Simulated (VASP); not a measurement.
Runs of VASP 6.6.1 on Rh. The structure is that of space group Fm-3m (No. 225), or close to it. The cells are those of the table. 

```tsv
task	cell	gap on the mesh (eV)	pressure (GPa)
relaxation of cell and atoms	relaxed from a = 2.657 Å, angles 60.0°, 1 atom	none	0.0
single point	a = 2.732 Å, angles 60.0°, 1 atom	none	-21.3
single point	a = 2.707 Å, angles 60.0°, 1 atom	none	(a)
single point	a = 2.600 Å, angles 60.0°, 1 atom	none	24.1
```

Alike in all rows: level LDA; potentials or basis VASP PAW LDA potentials, release 64 (Rh_pv); no spin polarisation; k mesh 20 × 20 × 20; cutoff (eV) 500; smearing gaussian 0.1 eV.

**Question.** Fill in the values left out.

**Answer.** (a) -15.2.

Caveats: the cell stands under tension (at least some runs); the cell stands under pressure (at least some runs).

A k mesh can miss the band edges, and the runs leave out spin-orbit coupling on Rh.

A gap of «none» marks levels without a gap at the run's occupations.

Wall-clock times: LDA single point (3 runs), 23 to 40 s each; LDA cell relaxation, 72 s. They ran on one MPI rank of Intel Xeon (Emerald Rapids) or Intel Xeon 8481C. Launch command: `mpirun -np 1 vasp_std > vasp.out`. Each time covers all that its run computed. The hosts were shared, so the times are rough.
